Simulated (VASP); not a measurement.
## MgO: single point with PBEsol

The system is MgO.

```
CELL_PARAMETERS angstrom
4.21421 0.00000 0.00000
0.00000 -4.21421 0.00000
0.00000 0.00000 -4.21421
ATOMIC_POSITIONS crystal
Mg 0.93708 0.93708 0.00000
Mg 0.50000 0.50000 0.00000
Mg 0.50000 0.00000 0.50000
Mg 0.00000 0.50000 0.50000
O 0.50000 0.00000 0.00000
O 0.00000 0.50000 0.00000
O 0.00000 0.00000 0.50000
O 0.50000 0.50000 0.50000
```

This cell differs from its parent crystal: atom 1 (Mg) moved +0.375 Å towards its neighbour atom 2 (Mg) at 2.980 Å.

| Item | Value |
| --- | --- |
| Program | VASP 6.6.1 |
| Task | single point |
| Functional | PBEsol |
| Potentials or basis | VASP PAW PBE potentials, release 64 (Mg, O) |
| Cutoff | 520 eV |
| k mesh | 6 × 6 × 6 |
| Occupations | gaussian, width 0.05 eV |
| Spin | no spin polarisation |
| Dipole correction | no |
| Further INCAR settings | ALGO = Normal; EDIFF = 1e-06; NBANDS = 26 |

```yaml
Pressure: 3.8 GPa
Largest_force: 4.267 eV/Å
Band_gap_on_the_k_mesh: 4.60 eV
```

Forces on the atoms (eV/Å):
```
Mg   3.017 -3.017  0.000
Mg  -0.805  0.805  0.000
Mg  -0.657 -0.217  0.000
Mg   0.217  0.657  0.000
O   -1.223  0.233  0.000
O   -0.233  1.223  0.000
O   -0.403  0.403  0.000
O    0.087 -0.087  0.000
```

Stress tensor (GPa, compression positive):
```
 5.74  0.60  0.00
 0.60  5.74  0.00
 0.00  0.00 -0.15
```

Levels at points of the mesh, in eV from the valence-band top:
| k point | band 14 | band 15 | band 16 | band 17 | band 18 | band 19 |
| --- | --- | --- | --- | --- | --- | --- |
| (0.00, 0.00, 0.00) | -0.05 | -0.01 | 0.00 | 4.60 | 8.81 | 8.91 |
| (0.50, 0.00, 0.00) | -0.81 | -0.70 | -0.68 | 7.77 | 8.05 | 10.48 |
| (0.00, 0.00, 0.50) | -0.73 | -0.72 | -0.71 | 7.95 | 7.98 | 10.65 |
| (0.50, 0.50, 0.00) | -0.65 | -0.63 | -0.55 | 9.00 | 9.31 | 9.37 |
| (0.00, 0.50, 0.50) | -0.71 | -0.65 | -0.52 | 9.16 | 9.19 | 9.44 |
| (0.50, 0.50, 0.50) | -0.61 | -0.55 | -0.50 | 7.60 | 7.73 | 7.76 |

Run time: 100 s on 1 thread of Intel(R) Xeon(R) Platinum 8375C CPU @ 2.90GHz (Ice Lake), with other jobs on the host, peak memory 0.22 GiB.

Caveat: the cell differs from its parent crystal (atom 1 (Mg) moved +0.375 Å towards its neighbour atom 2 (Mg) at 2.980 Å); the stress differs along the axes, from -0 to 6 GPa; the PAW data sets were made with another functional, which shifts forces and pressure a little.
